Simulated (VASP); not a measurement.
In3P:

```
In P
1.0
     6.34840    0.00000    0.00000
    -3.17420    5.49788    0.00000
     0.00000    0.00000    2.87118
In P
3 1
Direct
  0.50000 0.00000 0.00000
  0.00000 0.50000 0.00000
  0.50000 0.50000 0.00000
  0.00000 0.00000 0.50000
```

The cell was generated, and may not be a known phase.

```yaml
Program: VASP 6.6.1
Task: relaxation of cell and atoms
Functional: PBE
Potentials_or_basis: VASP PAW PBE potentials, release 64 (In_d, P)
Cutoff: 600 eV
k_mesh: 12 × 12 × 16
Occupations: gaussian, width 0.1 eV
Spin: no spin polarisation
```

At the start: pressure 0.1 GPa; volume 25.05 Å³/atom.

Question: Where does the relaxation end?

Answer: Over 13 steps the energy falls by 17.1 meV/atom; space group P6/mmm (No. 191, to 0.1 Å) before and after.

The path:
```tsv
step	energy change (eV)	largest force (eV/Å)	pressure (GPa)	volume (Å³)
1	0.0000	0.0000	0.12	100.21
2	-0.0603	0.0000	-0.12	100.44
3	-0.0683	0.0000	-0.12	100.51
4	-0.0684	0.0000	-0.13	100.51
5	-0.0684	0.0000	-0.15	100.52
6	-0.0685	0.0000	0.30	100.15
7	-0.0684	0.0000	-0.12	100.40
8	-0.0685	0.0000	-0.11	100.33
9	-0.0685	0.0000	-0.05	100.24
10	-0.0685	0.0000	0.04	100.20
11	-0.0685	0.0000	-0.01	100.22
12	-0.0685	0.0000	0.00	100.21
13	-0.0685	0.0000	0.00	100.20
```

Final structure:
```yaml
crystal:
  lattice:
    - [6.21960, 0.00000, 0.00000]
    - [-3.10980, 5.38633, 0.00000]
    - [0.00000, 0.00000, 2.99101]
  atoms:
    - { symbol: In, position: [0.50000, 0.00000, 0.00000] }
    - { symbol: In, position: [0.00000, 0.50000, 0.00000] }
    - { symbol: In, position: [0.50000, 0.50000, 0.00000] }
    - { symbol: P, position: [0.00000, 0.00000, 0.50000] }
```

Caveat: the highest band is partly filled, so the run has too few bands.

Run time: the PBE cell relaxation behind this (4 atoms in its input) took 1.7 h of wall time on one MPI rank of virtual AMD Turin. The command was `mpirun -np 1 vasp_std > vasp.out`. The host was shared with other jobs, which can slow a run.
